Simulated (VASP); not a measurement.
# Cu (Fm-3m) in VASP: a series of runs

The runs below take Cu through relaxation of cell and atoms, single point, with PBE+D4.

All numbers are computed with VASP 6.6.1; they aren't measurements. Logs are shortened: lines on timing, memory, paths and dates and some standing lists are left out, and cuts for length are marked.

**1. The cell of the first run**

The structure is cubic, space group Fm-3m (No. 225). Conventional cell: a = 3.570 Å, b = 3.570 Å, c = 3.570 Å, α = 90.00°, β = 90.00°, γ = 90.00°. Cu (site symmetry m-3m) has 12 Cu at 2.52 Å within 3.3 Å.

**2. Relaxation of cell and atoms, PBE+D4**

INCAR reads:

```
PREC = Accurate
ENCUT = 600
EDIFF = 1E-7
ISMEAR = 0
SIGMA = 0.1
LREAL = F
LASPH = T
NELM = 120
ALGO = Normal
ISIF = 3
LWAVE = F
LCHARG = F
GGA = PE
IVDW = 13
IBRION = 2
NSW = 100
EDIFFG = -0.002
GGA_COMPAT = F
NELMIN = 4
```

KPOINTS reads:

```
Automatic mesh
0
Gamma
  20 20 20
```

POSCAR reads:

```
Cu
1.0
    0.0000000000      1.7850000000      1.7850000000
    1.7850000000      0.0000000000      1.7850000000
    1.7850000000      1.7850000000      0.0000000000
Cu
1
Direct
    0.0000000000      0.0000000000      0.0000000000
```

Potentials or basis: VASP PAW PBE potentials, release 64 (Cu).

The run is started by

```console
> cat potpaw_PBE.64/Cu/POTCAR > POTCAR
> mpirun -np 1 vasp_std > vasp.out
```

OUTCAR:

```text
PREC = Accurate
   ENCUT = 600
   EDIFF = 1E-7
   ISMEAR = 0
   LREAL = F
   LASPH = T
   NELM = 120
   ISIF = 3
   GGA = PE
   IVDW = 13
   IBRION = 2
   NSW = 100
   EDIFFG = -0.002
   NELMIN = 4

 ion  position               nearest neighbor table
   1  0.000  0.000  0.000-

  LATTYP: Found a face centered cubic cell.
 ALAT       =     3.5700000000

  Lattice vectors:

 A1 = (   0.0000000000,   1.7850000000,   1.7850000000)
 A2 = (   1.7850000000,   0.0000000000,   1.7850000000)
 A3 = (   1.7850000000,   1.7850000000,   0.0000000000)

Analysis of symmetry for initial positions (statically):
=====================================================================
 Subroutine PRICEL returns:
 Original cell was already a primitive cell.

 Routine SETGRP: Setting up the symmetry group for a
 face centered cubic supercell.

 Subroutine GETGRP returns: Found 48 space group operations
 (whereof 48 operations were pure point group operations)
 out of a pool of 48 trial point group operations.

The static configuration has the point symmetry O_h .

Analysis of symmetry for dynamics (positions and initial velocities):
=====================================================================
 Subroutine PRICEL returns:
 Original cell was already a primitive cell.

 Routine SETGRP: Setting up the symmetry group for a
 face centered cubic supercell.

 Subroutine GETGRP returns: Found 48 space group operations
 (whereof 48 operations were pure point group operations)
 out of a pool of 48 trial point group operations.

The dynamic configuration has the point symmetry O_h .

 Subroutine INISYM returns: Found 48 space group operations
 (whereof 48 operations are pure point group operations),
 and found     1 'primitive' translations

----------------------------------------------------------------------------------------

                                     Primitive cell

  volume of cell :      11.3748

  direct lattice vectors                    reciprocal lattice vectors
     0.000000000  1.785000000  1.785000000    -0.280112045  0.280112045  0.280112045
     1.785000000  0.000000000  1.785000000     0.280112045 -0.280112045  0.280112045
     1.785000000  1.785000000  0.000000000     0.280112045  0.280112045 -0.280112045

  length of vectors
     2.524371209  2.524371209  2.524371209     0.485168293  0.485168293  0.485168293

  position of ions in fractional coordinates (direct lattice)
     0.000000000  0.000000000  0.000000000

  ion indices of the primitive-cell ions
   primitive index   ion index
                 1           1

----------------------------------------------------------------------------------------

 KPOINTS: Automatic mesh

Automatic generation of k-mesh.
 Grid dimensions read from file:
 generate k-points for:   20   20   20

 Generating k-lattice:

  Cartesian coordinates                     Fractional coordinates (reciprocal lattice)
    -0.014005602  0.014005602  0.014005602     0.050000000  0.000000000  0.000000000
     0.014005602 -0.014005602  0.014005602     0.000000000  0.050000000  0.000000000
     0.014005602  0.014005602 -0.014005602     0.000000000  0.000000000  0.050000000

  Length of vectors
     0.024258415  0.024258415  0.024258415

  Shift w.r.t. Gamma in fractional coordinates (k-lattice)
     0.000000000  0.000000000  0.000000000

 Subroutine IBZKPT returns following result:
 ===========================================

 Found    256 irreducible k-points:

 Following reciprocal coordinates:
            Coordinates               Weight
  0.000000  0.000000  0.000000      1.000000
  0.050000  0.000000  0.000000      8.000000
  0.100000  0.000000  0.000000      8.000000
  0.150000  0.000000  0.000000      8.000000
  0.200000  0.000000  0.000000      8.000000
  0.250000  0.000000  0.000000      8.000000
[... 16 lines left out ...]
 -0.400000  0.050000  0.000000     24.000000
 -0.350000  0.050000  0.000000     24.000000
 [... further k-points ...]
   k-points           NKPTS =    256   k-points in BZ     NKDIM =    256   number of bands    NBANDS=      9
   number of dos      NEDOS =    301   number of ions     NIONS =      1
   total plane-waves  NPLWV =   8000
   dimension x,y,z NGX =    20 NGY =   20 NGZ =   20
   dimension x,y,z NGXF=    40 NGYF=   40 NGZF=   40
   ions per type =               1
   NGX,Y,Z   is equivalent  to a cutoff of  13.17, 13.17, 13.17 a.u.
   NGXF,Y,Z  is equivalent  to a cutoff of  26.34, 26.34, 26.34 a.u.
 SYSTEM =  unknown system
   PREC   = accura    normal or accurate (medium, high low for compatibility)
   ISTART =      0    job   : 0-new  1-cont  2-samecut
   ICHARG =      2    charge: 1-file 2-atom 10-const
   ISPIN  =      1    spin polarized calculation?
   LNONCOLLINEAR =      F non collinear calculations
   LSORBIT =      F    spin-orbit coupling
   LASPH  =      T    aspherical Exc in radial PAW
   ENCUT  =  600.0 eV  44.10 Ry    6.64 a.u.   5.04  5.04  5.04*2*pi/ulx,y,z
   NELM   =    120;   NELMIN=  4; NELMDL= -5     # of ELM steps
   EDIFF  = 0.1E-06   stopping-criterion for ELM
   LREAL  =      F    real-space projection
   EDIFFG = -.2E-02   stopping-criterion for IOM
   NSW    =    100    number of steps for IOM
   IBRION =      2    ionic relax: 0-MD 1-quasi-New 2-CG
   NFREE  =      1    steps in history (QN), initial steepest desc. (CG)
   ISIF   =      3    stress and relaxation
   ISYM   =      2    0-nonsym 1-usesym 2-fastsym
   POTIM  = 0.5000    time-step for ionic-motion
   TEBEG  =    0.0;   TEEND  =   0.0 temperature during run
   PSTRESS=    0.0 pullay stress
   NELECT =      11.0000    total number of electrons
   NUPDOWN=      -1.0000    fix difference up-down
   EMIN   =  10.00;   EMAX   =-10.00  energy-range for DOS
   EFERMI =   0.00;   METHOD = LEGACY
   ISMEAR =     0;   SIGMA  =   0.10  broadening in eV -4-tet -1-fermi 0-gaus
   EFERMI_NEDOS =   21; number of points for ismear=-14 and -15
   IALGO  =     38    algorithm
   IMIX   =      4    mixing-type and parameters
     AMIX     =   0.40;   BMIX     =  1.00
     AMIX_MAG =   1.60;   BMIX_MAG =  1.00
  volume/ion in A,a.u.               =      11.37        76.76
  Fermi-wavevector in a.u.,A,eV,Ry     =   1.618915  3.059307 35.659337  2.620887
  Thomas-Fermi vector in A             =   2.713101
   LORBIT       =      0    0 simple, 1 ext, 2 COOP (PROOUT), +10 PAW based schemes
   GGA     = PE    functional components
   LHFCALC =     F    Hartree Fock is set to
   AEXX    =    0.0000 exact exchange contribution
   IVDW    =    13    specifies the selected vdW correction
   LEPSILON=     F    determine dielectric tensor
   LRPA    =     F    only Hartree local field effects (RPA)
 conjugate gradient relaxation of ions
 non-spin polarized calculation
 Gauss-broadening in eV      SIGMA  =   0.10
  energy-cutoff  :      600.00
  volume of cell :       11.37
 maximum number of plane-waves:       392
   NGX =  9   NGY =  9   NGZ =  9

--------------------------------------- Ionic step        1  -------------------------------------------

 number of electron      11.0000013 magnetization

 Free energy of the ion-electron system (eV)
  ---------------------------------------------------
  ext. energy  EPLUGINS =         0.00000000
  ---------------------------------------------------
  free energy    TOTEN  =        -3.71347209 eV

  energy without entropy =       -3.71220280  energy(sigma->0) =       -3.71283745

------------------------ aborting loop because EDIFF is reached ----------------------------------------

  DFT-D4 for vdW energy calculation

  Edisp (eV):   -0.58039

  FORCE on cell =-STRESS in cart. coord.  units (eV):
  Direction    XX          YY          ZZ          XY          YZ          ZX
  --------------------------------------------------------------------------------------
  -------------------------------------------------------------------------------------
  Total       0.07256     0.07256     0.07256     0.00000     0.00000     0.00000
  in kB      10.21974    10.21974    10.21974     0.00000     0.00000     0.00000
  external pressure =       10.22 kB  Pullay stress =        0.00 kB

 VOLUME and BASIS-vectors are now :
 -----------------------------------------------------------------------------
  energy-cutoff  :      600.00
  volume of cell :       11.37
      direct lattice vectors                 reciprocal lattice vectors
     0.000000000  1.785000000  1.785000000    -0.280112045  0.280112045  0.280112045
     1.785000000  0.000000000  1.785000000     0.280112045 -0.280112045  0.280112045
     1.785000000  1.785000000  0.000000000     0.280112045  0.280112045 -0.280112045
[... 40 lines left out ...]
 POSITION                                       TOTAL-FORCE (eV/Angst)
 -----------------------------------------------------------------------------------
      3.58250      1.79125      1.79125        -0.000000     -0.000000      0.000000
 -----------------------------------------------------------------------------------
    total drift:                               -0.000000     -0.000000     -0.000000

  FREE ENERGIE OF THE ION-ELECTRON SYSTEM (eV)
  ---------------------------------------------------
  free  energy   TOTEN  =        -4.2939809722 eV

  energy  without entropy=       -4.2927022704  energy(sigma->0) =       -4.29334162

--------------------------------------- Ionic step        3  -------------------------------------------

 number of electron      11.0000012 magnetization

 Free energy of the ion-electron system (eV)
  ---------------------------------------------------
  ext. energy  EPLUGINS =         0.00000000
  ---------------------------------------------------
  free energy    TOTEN  =        -3.71702383 eV

  energy without entropy =       -3.71574926  energy(sigma->0) =       -3.71638655

 E-fermi :   7.9563     XC(G=0): -12.9087

 val. band max:        7.9534951494   @ k =   0.5000   0.2500   0.1000
 cond. band min:       8.0085623359   @ k =  -0.4500   0.1000   0.0000
 fundamental gap:      0.0550671865
 Fermi energy:         7.9562667182

 k-point     1 :       0.0000    0.0000    0.0000
  band No.  band energies     occupation
      1      -1.6122      2.00000
      2       4.8567      2.00000
      3       4.8567      2.00000
      4       4.8567      2.00000
      5       5.7198      2.00000
      6       5.7198      2.00000
      7      30.8245      0.00000
      8      33.7146      0.00000
      9      33.7146      0.00000

 k-point     2 :       0.0500    0.0000    0.0000
  band No.  band energies     occupation
      1      -1.5189      2.00000
      2       4.8361      2.00000
      3       4.8749      2.00000
      4       4.8749      2.00000
      5       5.7124      2.00000
      6       5.7124      2.00000
      7      30.3637      0.00000
      8      32.4287      0.00000
      9      33.4069      0.00000
[... 253 lines left out ...]
 k-point    24 :      -0.3500    0.0500    0.0000
  band No.  band energies     occupation
      1       2.2646      2.00000
      2       4.8829      2.00000
      3       4.9249      2.00000
      4       5.0512      2.00000
      5       6.0501      2.00000
      6       6.3433      2.00000
      7      15.4500      0.00000
      8      28.1334      0.00000
      9      30.5120      0.00000

 [... further k-points ...]

------------------------ aborting loop because EDIFF is reached ----------------------------------------

  DFT-D4 for vdW energy calculation

  Edisp (eV):   -0.57705

  FORCE on cell =-STRESS in cart. coord.  units (eV):
  Direction    XX          YY          ZZ          XY          YZ          ZX
  --------------------------------------------------------------------------------------
  -------------------------------------------------------------------------------------
  Total       0.00030     0.00030     0.00030     0.00000    -0.00000     0.00000
  in kB       0.04234     0.04234     0.04234     0.00000    -0.00000     0.00000
  external pressure =        0.04 kB  Pullay stress =        0.00 kB

 VOLUME and BASIS-vectors are now :
 -----------------------------------------------------------------------------
  energy-cutoff  :      600.00
  volume of cell :       11.45
      direct lattice vectors                 reciprocal lattice vectors
     0.000000000  1.788725287  1.788725287    -0.279528670  0.279528670  0.279528670
     1.788725287 -0.000000000  1.788725287     0.279528670 -0.279528670  0.279528670
     1.788725287  1.788725287  0.000000000     0.279528670  0.279528670 -0.279528670

 POSITION                                       TOTAL-FORCE (eV/Angst)
 -----------------------------------------------------------------------------------
      0.00000      0.00000      0.00000         0.000000      0.000000      0.000000
 -----------------------------------------------------------------------------------
    total drift:                                0.000000      0.000000      0.000000

  FREE ENERGIE OF THE ION-ELECTRON SYSTEM (eV)
  ---------------------------------------------------
  free  energy   TOTEN  =        -4.2940765795 eV

  energy  without entropy=       -4.2928020114  energy(sigma->0) =       -4.29343930

 reached required accuracy - stopping structural energy minimisation
```

Wall time 99 s (1 thread of Intel Xeon 8481C, shared host); peak memory 0.16 GiB.

Results:

```
Free energy                           : -4.2941 eV
Relaxed volume                        : 11.45 Å³/atom
Relaxed cell                          : a = 2.530 Å, b = 2.530 Å, c = 2.530 Å, α = 60.00°, β = 60.00°, γ = 60.00°
Space group after relaxing (to 0.1 Å) : Fm-3m (No. 225)
Energy gained by relaxing             : 0.2 meV/atom
Ionic steps                           : 3
Pressure after relaxing               : 0.0 GPa
Band gap on the k mesh                : zero (an odd number of electrons rules out a gap without spin polarisation)
Dispersion energy per atom            : -0.577 eV
```

The path:
| step | energy change (eV) | largest force (eV/Å) | pressure (GPa) | volume (Å³) |
| --- | --- | --- | --- | --- |
| 1 | 0.0000 | 0.0000 | 1.02 | 11.37 |
| 2 | -0.0001 | 0.0000 | -0.68 | 11.49 |
| 3 | -0.0002 | 0.0000 | 0.00 | 11.45 |

Final structure:
```xyz
1
Lattice="0.0000 1.7887 1.7887 1.7887 0.0000 1.7887 1.7887 1.7887 0.0000" Properties=species:S:1:pos:R:3 pbc="T T T"
Cu    0.0000    0.0000    0.0000
```

Levels at points of the mesh, in eV from the Fermi level:
```tsv
k point	band 3	band 4	band 5	band 6	band 7	band 8	band 9
(0.00, 0.00, 0.00)	-3.10	-3.10	-2.24	-2.24	22.87	25.76	25.76
(0.50, 0.00, 0.00)	-3.14	-1.64	-1.64	-1.07	3.94	21.35	22.59
(0.50, 0.50, 0.00)	-1.66	-1.49	-1.49	1.50	7.36	13.35	13.35
```

**3. Single point, PBE+D4**

INCAR reads:

```
PREC = Accurate
ENCUT = 600
EDIFF = 1E-6
ISMEAR = 0
SIGMA = 0.1
LREAL = F
LASPH = T
NELM = 120
ALGO = Normal
ISIF = 2
LWAVE = F
LCHARG = T
GGA = PE
IVDW = 13
LELF = T
LVHAR = T
NBANDS = 12
GGA_COMPAT = F
```

KPOINTS reads:

```
regular mesh
0
Gamma
  20 20 20
```

POSCAR reads:

```
Cu
1.0
    0.0000000000      1.7861593835      1.7861593835
    1.7861593835      0.0000000000      1.7861593835
    1.7861593835      1.7861593835      0.0000000000
Cu
1
Direct
    0.0000000000      0.0000000000      0.0000000000
```

Potentials or basis: VASP PAW PBE potentials, release 64 (Cu).

The run is started by

```console
> cat potpaw_PBE.64/Cu/POTCAR > POTCAR
> mpirun -np 1 vasp_std > vasp.out
```

It took 44 s on 1 thread of Intel Xeon 8481C, shared host; peak memory 0.16 GiB.

The run converged. Its results:

| Quantity | Value |
| --- | --- |
| Free energy | -4.2940 eV |
| Pressure | 0.7 GPa |
| Band gap on the k mesh | zero (an odd number of electrons rules out a gap without spin polarisation) |
| Dispersion energy per atom | -0.579 eV |

Levels at points of the mesh, in eV from the Fermi level:
| k point | band 4 | band 5 | band 6 | band 7 | band 8 | band 9 |
| --- | --- | --- | --- | --- | --- | --- |
| (0.00, 0.00, 0.00) | -3.11 | -2.24 | -2.24 | 22.90 | 25.83 | 25.83 |
| (0.50, 0.00, 0.00) | -1.64 | -1.64 | -1.08 | 3.96 | 21.38 | 22.66 |
| (0.50, 0.50, 0.00) | -1.49 | -1.49 | 1.50 | 7.39 | 13.38 | 13.38 |

**4. Single point, PBE+D4**

Edit INCAR of step 3 so:

```diff
@@ -11,7 +11,5 @@
 LWAVE = F
-LCHARG = T
+LCHARG = F
 GGA = PE
 IVDW = 13
-LELF = T
-LVHAR = T
 NBANDS = 12
```

KPOINTS reads:

```
regular mesh
0
Gamma
  8 8 8
```

POSCAR reads:

```
Cu
1.0
    0.0000000000      1.7850000000      1.7850000000
    1.7850000000      0.0000000000      1.7850000000
    1.7850000000      1.7850000000      0.0000000000
Cu
1
Direct
    0.0000000000      0.0000000000      0.0000000000
```

The run is started by

```console
> cat potpaw_PBE.64/Cu/POTCAR > POTCAR
> mpirun -np 1 vasp_std > vasp.out
```

It took 6.8 s on 1 thread of Intel Xeon 8481C, shared host; peak memory 0.12 GiB.

The run converged. Its results:

```
Free energy                : -4.2597 eV
Pressure                   : 2.0 GPa
Band gap on the k mesh     : zero (an odd number of electrons rules out a gap without spin polarisation)
Dispersion energy per atom : -0.580 eV
```

Levels at points of the mesh, in eV from the Fermi level:
```tsv
k point	band 3	band 4	band 5	band 6	band 7	band 8	band 9	band 10
(0.00, 0.00, 0.00)	-3.08	-3.08	-2.21	-2.21	22.95	25.89	25.89	25.89
(0.50, 0.00, 0.00)	-3.12	-1.61	-1.61	-1.06	4.01	21.42	22.72	22.72
(0.50, 0.50, 0.00)	-1.63	-1.45	-1.45	1.52	7.44	13.43	13.43	18.02
```

Caveat: the k points lie up to 0.38 Å⁻¹ apart, too coarse for converged energies and pressures of a metal.

**5. Overview**

| task | cell | k mesh | gap on the mesh (eV) | pressure (GPa) |
| --- | --- | --- | --- | --- |
| relaxation of cell and atoms | relaxed from a = 2.524 Å, angles 60.0°, 1 atom | 20 × 20 × 20 | none | 0.0 |
| single point | a = 2.526 Å, angles 60.0°, 1 atom | 20 × 20 × 20 | none | 0.7 |
| single point | a = 2.524 Å, angles 60.0°, 1 atom | 8 × 8 × 8 | none | 2.0 |

Alike in all rows: level PBE+D4; potentials or basis VASP PAW PBE potentials, release 64 (Cu); no spin polarisation; cutoff (eV) 600; smearing gaussian 0.1 eV.

Caveats: some runs use coarse meshes.

Absolute energies hang on the potentials; compare differences alone.

The gap in the log of VASP goes by the Fermi energy; the results here count the filled bands.